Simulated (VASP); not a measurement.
# Ni3C2 (an interface model) in VASP: a series of runs

The runs below take Ni3C2 (an interface model) through single point, with PBEsol+D3(BJ).

Program: VASP 6.6.1. These are calculated values, not measurements. Logs are shortened: lines on timing, memory, paths and dates and some standing lists are left out, and cuts for length are marked.

## (1) The cell of the first run

The cell holds layers of an interface, 5 atoms: a = 2.425 Å, b = 2.425 Å, c = 20.860 Å, α = 90.00°, β = 90.00°, γ = 120.00°.

## (2) Single point, PBEsol+D3(BJ), collinear spin, ferromagnetic start

Contents of INCAR:

```
PREC     = Accurate       # precision mode
ENCUT    = 520            # plane-wave cutoff, eV
EDIFF    = 1E-6           # SCF threshold, eV
ISMEAR   = 1              # smearing method
SIGMA    = 0.1            # smearing width, eV
LREAL    = False          # projectors in reciprocal space
LASPH    = True           # aspherical terms in the spheres
NELM     = 200            # most SCF steps
ALGO     = Normal         # electronic algorithm
ISIF     = 2              # what is computed and relaxed
LWAVE    = False          # write WAVECAR
LCHARG   = False          # write CHGCAR
ISPIN    = 2              # spin polarisation
MAGMOM   = 0.7 0.7 0.7 0 0 # initial moments
LORBIT   = 11             # projections on sites
LMAXMIX  = 4              # l up to which the mixer works
LDIPOL   = True         
IDIPOL   = 3            
DIPOL    = 0.5 0.5 0.524
GGA      = PS             # functional
IVDW     = 12             # dispersion correction
NBANDS   = 31             # bands
GGA_COMPAT= False        
NELMDL   = -8
```

Contents of KPOINTS:

```
regular mesh
0
Gamma
  10 10 1
```

Contents of POSCAR:

```
Ni3C2
1.0
    2.4252740623      0.0000000285      0.0000000000
   -1.2126370558      2.1003489348      0.0000000000
    0.0000000000      0.0000000000     20.8604451968
Ni C
3 2
Direct
    0.0000000000      0.0000000000      0.3355633082
    0.6666666667      0.3333333333      0.4304904576
    0.3333333333      0.6666666667      0.5254176070
    1.0000000000      0.0000000000      0.6644366918
    0.3333333333      0.6666666667      0.6644366918
```

Potentials or basis: VASP PAW PBE potentials, release 64 (Ni, C).

The run is started by

```sh
$ cat potpaw_PBE.64/Ni/POTCAR potpaw_PBE.64/C/POTCAR > POTCAR
$ mpirun -np 1 vasp_std > vasp.out
```

OUTCAR:

```text
PREC = Accurate
   ENCUT = 520
   EDIFF = 1E-6
   ISMEAR = 1
   LREAL = False
   LASPH = True
   NELM = 200
   ISIF = 2
   ISPIN = 2
   LORBIT = 11
   GGA = PS
   IVDW = 12
   NELMDL = -8
 IVDW          = 12

 ion  position               nearest neighbor table
   1  0.000  0.000  0.336-   2 2.43   2 2.43   2 2.43
   2  0.667  0.333  0.430-   3 2.43   1 2.43   3 2.43   1 2.43   1 2.43   3 2.43
   3  0.333  0.667  0.525-   2 2.43   2 2.43   2 2.43
   4  0.000  0.000  0.664-   5 1.40   5 1.40   5 1.40
   5  0.333  0.667  0.664-   4 1.40   4 1.40   4 1.40

  LATTYP: Found a hexagonal cell.
 ALAT       =     2.4252740623
 C/A-ratio  =     8.6012733658

  Lattice vectors:

 A1 = (   2.4252740623,   0.0000000285,   0.0000000000)
 A2 = (  -1.2126370558,   2.1003489348,   0.0000000000)
 A3 = (   0.0000000000,   0.0000000000,  20.8604451968)

Analysis of symmetry for initial positions (statically):
=====================================================================
 Subroutine PRICEL returns:
 Original cell was already a primitive cell.

 Routine SETGRP: Setting up the symmetry group for a
 hexagonal supercell.

 Subroutine GETGRP returns: Found  6 space group operations
 (whereof  6 operations were pure point group operations)
 out of a pool of 24 trial point group operations.

The static configuration has the point symmetry C_3v.

Analysis of symmetry for dynamics (positions and initial velocities):
=====================================================================
 Subroutine PRICEL returns:
 Original cell was already a primitive cell.

 Routine SETGRP: Setting up the symmetry group for a
 hexagonal supercell.

 Subroutine GETGRP returns: Found  6 space group operations
 (whereof  6 operations were pure point group operations)
 out of a pool of 24 trial point group operations.

The dynamic configuration has the point symmetry C_3v.

Analysis of structural, dynamic, and magnetic symmetry:
=====================================================================
 Subroutine PRICEL returns:
 Original cell was already a primitive cell.

 Routine SETGRP: Setting up the symmetry group for a
 hexagonal supercell.

 Subroutine GETGRP returns: Found  6 space group operations
 (whereof  6 operations were pure point group operations)
 out of a pool of 24 trial point group operations.

The overall configuration has the point symmetry C_3v.

 Subroutine INISYM returns: Found  6 space group operations
 (whereof  6 operations are pure point group operations),
 and found     1 'primitive' translations

----------------------------------------------------------------------------------------

                                     Primitive cell

  volume of cell :     106.2615

  direct lattice vectors                    reciprocal lattice vectors
     2.425274062  0.000000029  0.000000000     0.412324532  0.238055686  0.000000000
    -1.212637056  2.100348935  0.000000000    -0.000000006  0.476111363  0.000000000
     0.000000000  0.000000000 20.860445197     0.000000000  0.000000000  0.047937615

  length of vectors
     2.425274062  2.425274062 20.860445197     0.476111363  0.476111363  0.047937615

  position of ions in fractional coordinates (direct lattice)
     0.000000000  0.000000000  0.335563308
     0.666666667  0.333333333  0.430490458
     0.333333333  0.666666667  0.525417607
     0.000000000  0.000000000  0.664436692
     0.333333333  0.666666667  0.664436692

  ion indices of the primitive-cell ions
   primitive index   ion index
                 1           1
                 2           2
                 3           3
                 4           4
                 5           5

----------------------------------------------------------------------------------------

 KPOINTS: regular mesh
[... 32 lines left out ...]
  0.200000  0.100000  0.000000     12.000000
  0.300000  0.100000  0.000000     12.000000
  0.400000  0.100000  0.000000     12.000000
  0.200000  0.200000  0.000000      6.000000
  0.300000  0.200000  0.000000     12.000000
  0.400000  0.200000  0.000000      6.000000
  0.300000  0.300000  0.000000      6.000000
   k-points           NKPTS =     14   k-points in BZ     NKDIM =     14   number of bands    NBANDS=     31
   number of dos      NEDOS =    301   number of ions     NIONS =      5
   total plane-waves  NPLWV =  51840
   dimension x,y,z NGX =    18 NGY =   18 NGZ =  160
   dimension x,y,z NGXF=    36 NGYF=   36 NGZF=  320
   ions per type =               3   2
   NGX,Y,Z   is equivalent  to a cutoff of  12.34, 12.34, 12.75 a.u.
   NGXF,Y,Z  is equivalent  to a cutoff of  24.68, 24.68, 25.50 a.u.
 SYSTEM =  unknown system
   PREC   = accura    normal or accurate (medium, high low for compatibility)
   ISTART =      0    job   : 0-new  1-cont  2-samecut
   ICHARG =      2    charge: 1-file 2-atom 10-const
   ISPIN  =      2    spin polarized calculation?
   LNONCOLLINEAR =      F non collinear calculations
   LSORBIT =      F    spin-orbit coupling
   LASPH  =      T    aspherical Exc in radial PAW
   ENCUT  =  520.0 eV  38.22 Ry    6.18 a.u.   4.51  4.51 38.79*2*pi/ulx,y,z
   NELM   =    200;   NELMIN=  2; NELMDL= -8     # of ELM steps
   EDIFF  = 0.1E-05   stopping-criterion for ELM
   LREAL  =      F    real-space projection
   EDIFFG = 0.1E-04   stopping-criterion for IOM
   NSW    =      0    number of steps for IOM
   IBRION =     -1    ionic relax: 0-MD 1-quasi-New 2-CG
   NFREE  =      0    steps in history (QN), initial steepest desc. (CG)
   ISIF   =      2    stress and relaxation
   ISYM   =      2    0-nonsym 1-usesym 2-fastsym
   POTIM  = 0.5000    time-step for ionic-motion
   TEBEG  =    0.0;   TEEND  =   0.0 temperature during run
   PSTRESS=    0.0 pullay stress
   NELECT =      38.0000    total number of electrons
   NUPDOWN=      -1.0000    fix difference up-down
   EMIN   =  10.00;   EMAX   =-10.00  energy-range for DOS
   EFERMI =   0.00;   METHOD = LEGACY
   ISMEAR =     1;   SIGMA  =   0.10  broadening in eV -4-tet -1-fermi 0-gaus
   EFERMI_NEDOS =   21; number of points for ismear=-14 and -15
   IALGO  =     38    algorithm
   IMIX   =      4    mixing-type and parameters
     AMIX     =   0.40;   BMIX     =  1.00
     AMIX_MAG =   1.60;   BMIX_MAG =  1.00
  volume/ion in A,a.u.               =      21.25       143.42
  Fermi-wavevector in a.u.,A,eV,Ry     =   1.162012  2.195885 18.371576  1.350273
  Thomas-Fermi vector in A             =   2.298578
   LORBIT       =     11    0 simple, 1 ext, 2 COOP (PROOUT), +10 PAW based schemes
   GGA     = PS    functional components
   LHFCALC =     F    Hartree Fock is set to
   AEXX    =    0.0000 exact exchange contribution
   IVDW    =    12    specifies the selected vdW correction
   LEPSILON=     F    determine dielectric tensor
   LRPA    =     F    only Hartree local field effects (RPA)
 spin polarized calculation
 Methfessel and Paxton  Order N= 1 SIGMA  =   0.10
  energy-cutoff  :      520.00
  volume of cell :      106.26
 maximum number of plane-waves:      2906
   NGX =  9   NGY =  9   NGZ = 77

 dipolmoment           0.000000      0.000000      0.009944 electrons x Angstroem

 number of electron      37.9999970 magnetization       2.1049107

 dipolmoment           0.000000      0.000000     -0.036354 electrons x Angstroem

 Free energy of the ion-electron system (eV)
  ---------------------------------------------------
  ext. energy  EPLUGINS =         0.00000000
  ---------------------------------------------------
  free energy    TOTEN  =       -36.21888897 eV

  energy without entropy =      -36.21764760  energy(sigma->0) =      -36.21847518

 E-fermi :   1.3076     XC(G=0):  -6.4198

 val. band max:        1.2946885499   @ k =   0.5000   0.0000   0.0000
 cond. band min:       1.3187280543   @ k =   0.4000   0.1000   0.0000
 fundamental gap:      0.0240395044
 Fermi energy:         1.3075777865

 spin component 1

 k-point     1 :       0.0000    0.0000    0.0000
  band No.  band energies     occupation
      1     -18.9552      1.00000
      2      -7.6969      1.00000
      3      -7.1676      1.00000
      4      -5.2652      1.00000
      5      -4.0155      1.00000
      6      -2.0391      1.00000
[... 465 lines left out ...]
     30      13.3238      0.00000
     31      13.6117      0.00000
 Fermi energy:         1.3075777865

 spin component 2

 k-point     1 :       0.0000    0.0000    0.0000
  band No.  band energies     occupation
      1     -18.9569      1.00000
      2      -7.6954      1.00000
      3      -7.1666      1.00000
      4      -5.2247      1.00000
      5      -3.6639      1.00000
      6      -2.0393      1.00000
[... 465 lines left out ...]
     30      13.3924      0.00000
     31      13.7127      0.00000

------------------------ aborting loop because EDIFF is reached ----------------------------------------

 vacuum level on the upper side and lower side of the slab       (xc-potential included)        -0.695         0.484

 Edisp (eV)   -1.09296

 E8    (eV) :    -0.7006

  FORCE on cell =-STRESS in cart. coord.  units (eV):
  Direction    XX          YY          ZZ          XY          YZ          ZX
  --------------------------------------------------------------------------------------
  -------------------------------------------------------------------------------------
  Total       1.12190     1.12190    -0.30808     0.00000     0.00000    -0.00000
  in kB      16.91569    16.91569    -4.64512     0.00000     0.00000    -0.00000
  external pressure =        9.73 kB  Pullay stress =        0.00 kB

 VOLUME and BASIS-vectors are now :
 -----------------------------------------------------------------------------
  energy-cutoff  :      520.00
  volume of cell :      106.26
      direct lattice vectors                 reciprocal lattice vectors
     2.425274062  0.000000029  0.000000000     0.412324532  0.238055686  0.000000000
    -1.212637056  2.100348935  0.000000000    -0.000000006  0.476111363  0.000000000
     0.000000000  0.000000000 20.860445197     0.000000000  0.000000000  0.047937615

 POSITION                                       TOTAL-FORCE (eV/Angst)
 -----------------------------------------------------------------------------------
      0.00000      0.00000      7.00000        -0.000000     -0.000000      0.074671
      1.21264      0.70012      8.98022        -0.000000     -0.000000     -0.006044
     -0.00000      1.40023     10.96045         0.000000     -0.000000     -0.068303
      0.00000      0.00000     13.86045        -0.000000      0.000000      0.039788
     -0.00000      1.40023     13.86045         0.000000     -0.000000     -0.040113
 -----------------------------------------------------------------------------------
    total drift:                                0.000000      0.000000     -0.000005

  FREE ENERGIE OF THE ION-ELECTRON SYSTEM (eV)
  ---------------------------------------------------
  free  energy   TOTEN  =       -37.3118444123 eV

  energy  without entropy=      -37.3106030488  energy(sigma->0) =      -37.31143062

 vacuum level on the upper side and lower side of the slab         5.102         6.352

 total charge

# of ion       s       p       d       tot
------------------------------------------
    1        0.520   0.440   8.324   9.284
    2        0.528   0.569   8.344   9.441
    3        0.520   0.447   8.342   9.309
    4        0.872   1.826   0.000   2.699
    5        0.871   1.831   0.000   2.703
--------------------------------------------------
tot          3.312   5.113  25.010  33.435

 magnetization (x)

# of ion       s       p       d       tot
------------------------------------------
    1       -0.005  -0.023   0.737   0.709
    2       -0.004  -0.023   0.769   0.741
    3       -0.004  -0.023   0.697   0.670
    4        0.000   0.003   0.000   0.003
    5       -0.000  -0.004   0.000  -0.004
--------------------------------------------------
tot         -0.013  -0.069   2.202   2.120
```

It took 4.7 min on 1 thread of Intel Xeon Platinum 8488C (Sapphire Rapids), shared host; peak memory 0.29 GiB.

Results:

| Property | Result |
| --- | --- |
| Free energy | -37.3118 eV |
| Largest force | 0.075 eV/Å |
| Net moment | 2.10 μB per cell |
| Site moments | Ni +0.71, +0.74, +0.67; C +0.00, -0.00 μB |
| Valence electrons inside the program's atomic spheres | Ni 9.28, 9.44, 9.31; C 2.70 |
| Dispersion energy per atom | -0.219 eV |

Forces on the atoms (eV/Å):
```
Ni   0.000  0.000  0.075
Ni   0.000  0.000 -0.006
Ni   0.000  0.000 -0.068
C    0.000  0.000  0.040
C    0.000  0.000 -0.040
```

Levels at points of the mesh, in eV from the Fermi level:
Spin up:
```
           k point  band 17  band 18  band 19  band 20  band 21  band 22  band 23  band 24
(0.00, 0.00, 0.00)    -1.37    -0.97    -0.97    -0.97    -0.68    -0.68     0.43     3.51
(0.50, 0.00, 0.00)    -0.64    -0.42    -0.40     0.50     1.44     2.44     2.75     6.68
```
Spin down:
```
           k point  band 15  band 16  band 17  band 18  band 19  band 20  band 21  band 22
(0.00, 0.00, 0.00)    -1.51    -0.67    -0.66    -0.66    -0.27    -0.27     0.11     0.11
(0.50, 0.00, 0.00)    -0.01     0.08     0.24     0.41     0.45     0.60     1.59     2.69
```

Caveat: the PAW data sets were made with another functional, which shifts forces and pressure a little.

(Continued in part 2 of 2.)
